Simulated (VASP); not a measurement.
# Ga4SbAs3 (Pmm2) in VASP: single point with r2SCAN

Aim: the single point of Ga4SbAs3 with r2SCAN.

Program: VASP 6.6.1. These are calculated values, not measurements. Logs are shortened: lines on timing, memory, paths and dates and some standing lists are left out, and cuts for length are marked.

## (1) The cell of the first run

Symmetry: Pmm2, No. 25, orthorhombic system. Conventional cell: a = 4.094 Å, b = 8.187 Å, c = 5.773 Å, α = 90.00°, β = 90.00°, γ = 90.00°. As (site symmetry m) has 4 Ga at 2.47 to 2.48 Å within 3.3 Å. As (site symmetry mm2) has 4 Ga at 2.45 to 2.48 Å within 3.2 Å. Within 3.2 Å of Ga (site symmetry m) lie 3 As at 2.45 to 2.48 Å and 1 Sb at 2.62 Å. Ga (site symmetry mm2) has 4 As at 2.48 Å within 3.3 Å. Ga (site symmetry mm2) has 2 As at 2.47 Å and 2 Sb at 2.59 Å within 3.3 Å. Within 3.4 Å of Sb (site symmetry mm2) lie 4 Ga at 2.59 to 2.62 Å.

## (2) Single point, r2SCAN

POSCAR

```
Ga4SbAs3
1.0
    4.0941651626      0.0000000000      0.0000000000
    0.0000000000      8.1866380325      0.0000000000
    0.0000000000      0.0000000000      5.7732668314
As Ga Sb
3 4 1
Direct
    0.0000000000      0.2420996401      0.0001723685
    0.5000000000      0.0000000000      0.5007149643
    0.0000000000      0.7579003599      0.0001723685
    0.5000000000      0.2369364711      0.7585944110
    0.0000000000      0.0000000000      0.2585455791
    0.5000000000      0.7630635289      0.7585944110
    0.0000000000      0.5000000000      0.2235126200
    0.5000000000      0.5000000000      0.4996932774
```

INCAR.step1

```
PREC = Accurate
ENCUT = 520
ISMEAR = -1
SIGMA = 0.02
LREAL = False
LASPH = True
NELM = 80
NBANDS = 46
GGA = PE
ALGO = Normal
EDIFF = 1E-4
LWAVE = True
LCHARG = False
```

INCAR.step2

```
PREC = Accurate
ENCUT = 520
EDIFF = 1E-7
ISMEAR = -1
SIGMA = 0.02
LREAL = False
LASPH = True
NELM = 80
ALGO = Normal
ISIF = 2
LWAVE = False
LCHARG = True
METAGGA = R2SCAN
LMIXTAU = True
LELF = True
LVHAR = True
NBANDS = 46
ISTART = 1
```

KPOINTS

```
Automatic mesh
0
Gamma
  6 4 4
```

Potentials or basis: VASP PAW PBE potentials, release 64 (As, Ga_d, Sb).

Run with:

```bash
cat potpaw_PBE.64/As/POTCAR potpaw_PBE.64/Ga_d/POTCAR potpaw_PBE.64/Sb/POTCAR > POTCAR
cp INCAR.step1 INCAR
mpirun -np 1 vasp_std > vasp.out
cp INCAR.step2 INCAR
mpirun -np 1 vasp_std > vasp.out
```

OUTCAR:

```text
PREC = Accurate
   ENCUT = 520
   EDIFF = 1E-7
   ISMEAR = -1
   LREAL = False
   LASPH = True
   NELM = 80
   ISIF = 2
   METAGGA = R2SCAN
   ISTART = 1

 ion  position               nearest neighbor table
   1  0.000  0.242  0.000-   7 2.47   4 2.48   4 2.48   5 2.48
   2  0.500  0.000  0.501-   4 2.45   6 2.45   5 2.48   5 2.48
   3  0.000  0.758  0.000-   7 2.47   6 2.48   6 2.48   5 2.48
   4  0.500  0.237  0.759-   2 2.45   1 2.48   1 2.48   8 2.62
   5  0.000  0.000  0.259-   2 2.48   2 2.48   3 2.48   1 2.48
   6  0.500  0.763  0.759-   2 2.45   3 2.48   3 2.48   8 2.62
   7  0.000  0.500  0.224-   1 2.47   3 2.47   8 2.59   8 2.59
   8  0.500  0.500  0.500-   7 2.59   7 2.59   4 2.62   6 2.62

  LATTYP: Found a simple orthorhombic cell.
 ALAT       =     4.0941651626
 B/A-ratio  =     1.4101206478
 C/A-ratio  =     1.9995866574

  Lattice vectors:

 A1 = (  -4.0941651626,   0.0000000000,   0.0000000000)
 A2 = (   0.0000000000,   0.0000000000,   5.7732668314)
 A3 = (   0.0000000000,   8.1866380325,   0.0000000000)

Analysis of symmetry for initial positions (statically):
=====================================================================
 Subroutine PRICEL returns:
 Original cell was already a primitive cell.

 Routine SETGRP: Setting up the symmetry group for a
 simple orthorhombic supercell.

 Subroutine GETGRP returns: Found  4 space group operations
 (whereof  4 operations were pure point group operations)
 out of a pool of  8 trial point group operations.

The static configuration has the point symmetry C_2v.

Analysis of symmetry for dynamics (positions and initial velocities):
=====================================================================
 Subroutine PRICEL returns:
 Original cell was already a primitive cell.

 Routine SETGRP: Setting up the symmetry group for a
 simple orthorhombic supercell.

 Subroutine GETGRP returns: Found  4 space group operations
 (whereof  4 operations were pure point group operations)
 out of a pool of  8 trial point group operations.

The dynamic configuration has the point symmetry C_2v.

 Subroutine INISYM returns: Found  4 space group operations
 (whereof  4 operations are pure point group operations),
 and found     1 'primitive' translations

----------------------------------------------------------------------------------------

                                     Primitive cell

  volume of cell :     193.5052
[... 105 lines left out ...]
   IBRION =     -1    ionic relax: 0-MD 1-quasi-New 2-CG
   NFREE  =      0    steps in history (QN), initial steepest desc. (CG)
   ISIF   =      2    stress and relaxation
   ISYM   =      2    0-nonsym 1-usesym 2-fastsym
   POTIM  = 0.5000    time-step for ionic-motion
   TEBEG  =    0.0;   TEEND  =   0.0 temperature during run
   PSTRESS=    0.0 pullay stress
   NELECT =      72.0000    total number of electrons
   NUPDOWN=      -1.0000    fix difference up-down
   EMIN   =  10.00;   EMAX   =-10.00  energy-range for DOS
   EFERMI =   0.00;   METHOD = LEGACY
   ISMEAR =    -1;   SIGMA  =   0.02  broadening in eV -4-tet -1-fermi 0-gaus
   EFERMI_NEDOS =   21; number of points for ismear=-14 and -15
   IALGO  =     38    algorithm
   IMIX   =      4    mixing-type and parameters
     AMIX     =   0.40;   BMIX     =  1.00
     AMIX_MAG =   1.60;   BMIX_MAG =  1.00
  volume/ion in A,a.u.               =      24.19       163.23
  Fermi-wavevector in a.u.,A,eV,Ry     =   1.177483  2.225121 18.864032  1.386467
  Thomas-Fermi vector in A             =   2.313829
   LORBIT       =      0    0 simple, 1 ext, 2 COOP (PROOUT), +10 PAW based schemes
   METAGGA = R2SCAN    functional components
   LHFCALC =     F    Hartree Fock is set to
   AEXX    =    0.0000 exact exchange contribution
   IVDW    =     0    specifies the selected vdW correction
   LEPSILON=     F    determine dielectric tensor
   LRPA    =     F    only Hartree local field effects (RPA)
 non-spin polarized calculation
  energy-cutoff  :      520.00
  volume of cell :      193.51
 maximum number of plane-waves:      5248
   NGX = 15   NGY = 31   NGZ = 21

 number of electron      72.0000036 magnetization

 Free energy of the ion-electron system (eV)
  ---------------------------------------------------
  ext. energy  EPLUGINS =         0.00000000
  ---------------------------------------------------
  free energy    TOTEN  =      -118.58076757 eV

  energy without entropy =     -118.58076742  energy(sigma->0) =     -118.58076749

 E-fermi :   4.3437     XC(G=0): -10.0871

 val. band max:        4.1095752627   @ k =   0.0000   0.0000   0.0000
 cond. band min:       4.5659971809   @ k =   0.0000   0.0000   0.0000
 fundamental gap:      0.4564219182
 Fermi energy:         4.3436949222

 k-point     1 :       0.0000    0.0000    0.0000
  band No.  band energies     occupation
      1     -11.5166      2.00000
      2     -11.4855      2.00000
      3     -11.4349      2.00000
      4     -11.4145      2.00000
      5     -11.3989      2.00000
      6     -11.3820      2.00000
[... 1165 lines left out ...]
     45      10.0386      0.00000
     46      10.1203      0.00000

 [... further k-points ...]

------------------------ aborting loop because EDIFF is reached ----------------------------------------

  FORCE on cell =-STRESS in cart. coord.  units (eV):
  Direction    XX          YY          ZZ          XY          YZ          ZX
  --------------------------------------------------------------------------------------
  -------------------------------------------------------------------------------------
  Total        0.1419088      0.1155962      0.1086698      0.0000000      0.0000000      0.0000000
  in kB        1.1749714      0.9571092      0.8997607      0.0000000      0.0000000      0.0000000
  external PRESSURE =       1.0106138 kB  Pullay stress =       0.0000000 kB

 VOLUME and BASIS-vectors are now :
 -----------------------------------------------------------------------------
  energy-cutoff  :      520.00
  volume of cell :      193.51
      direct lattice vectors                 reciprocal lattice vectors
     4.094165163  0.000000000  0.000000000     0.244250039  0.000000000  0.000000000
     0.000000000  8.186638032  0.000000000     0.000000000  0.122150264  0.000000000
     0.000000000  0.000000000  5.773266831     0.000000000  0.000000000  0.173212157

 POSITION                                       TOTAL-FORCE (eV/Angst)
 -----------------------------------------------------------------------------------
      0.00000      1.98198      0.00100         0.000000     -0.000887      0.000589
      2.04708      0.00000      2.89076        -0.000000      0.000000     -0.000847
      0.00000      6.20466      0.00100         0.000000      0.000887      0.000589
      2.04708      1.93971      4.37957        -0.000000     -0.006316      0.000897
      0.00000      0.00000      1.49265        -0.000000      0.000000     -0.005515
      2.04708      6.24692      4.37957        -0.000000      0.006316      0.000897
      0.00000      4.09332      1.29040        -0.000000      0.000000      0.002185
      2.04708      4.09332      2.88486        -0.000000      0.000000      0.001204
 -----------------------------------------------------------------------------------
    total drift:                                0.000000      0.000000     -0.004580

  FREE ENERGIE OF THE ION-ELECTRON SYSTEM (eV)
  ---------------------------------------------------
  free  energy   TOTEN  =      -118.5807675731 eV

  energy  without entropy=     -118.5807674159  energy(sigma->0) =     -118.58076749
```

OSZICAR.step1:

```text
N       E                     dE             d eps       ncg     rms          rms(c)
DAV:   1     0.634964027306E+03    0.63496E+03   -0.32268E+04  3526   0.217E+03
DAV:   2     0.704862837384E+02   -0.56448E+03   -0.54555E+03  3526   0.590E+02
DAV:   3    -0.263476210865E+02   -0.96834E+02   -0.93746E+02  3836   0.168E+02
DAV:   4    -0.323283259878E+02   -0.59807E+01   -0.59363E+01  4108   0.420E+01
DAV:   5    -0.324836541546E+02   -0.15533E+00   -0.15513E+00  3998   0.689E+00    0.605E+00
DAV:   6    -0.320167700380E+02    0.46688E+00   -0.84043E-01  4620   0.102E+01    0.362E+00
DAV:   7    -0.319585266210E+02    0.58243E-01   -0.54156E-01  3834   0.356E+00    0.916E-01
DAV:   8    -0.319591446878E+02   -0.61807E-03   -0.98021E-02  4106   0.388E+00    0.246E-01
DAV:   9    -0.319610097836E+02   -0.18651E-02   -0.12930E-02  4124   0.168E+00    0.904E-02
DAV:  10    -0.319615107047E+02   -0.50092E-03   -0.23588E-03  4126   0.667E-01    0.535E-02
DAV:  11    -0.319618060411E+02   -0.29534E-03   -0.87652E-04  3974   0.259E-01    0.181E-02
DAV:  12    -0.319618354001E+02   -0.29359E-04   -0.15280E-04  2672   0.120E-01
   1 F= -.31961835E+02 E0= -.31961494E+02  d E =-.683646E-03
```

Wall time 11 min (1 thread of Intel Xeon 6975P-C (Granite Rapids), shared host); peak memory 0.51 GiB.

Results:

```yaml
Free_energy: -118.5808 eV
Pressure: 0.1 GPa
Largest_force: 0.006 eV/Å
Band_gap_on_the_k_mesh: 0.46 eV
```

Forces in eV/Å, atoms in the order of the input:
```
As   0.000 -0.001  0.001
As   0.000  0.000 -0.001
As   0.000  0.001  0.001
Ga   0.000 -0.006  0.001
Ga   0.000  0.000 -0.006
Ga   0.000  0.006  0.001
Ga   0.000  0.000  0.002
Sb   0.000  0.000  0.001
```

Caveat: semilocal functionals underestimate gaps, and a narrow one can read as zero; the PAW data sets were made with another functional, which shifts forces and pressure a little; spin-orbit coupling is left out, which moves the levels of the heavy elements. A k mesh can miss the band edges.
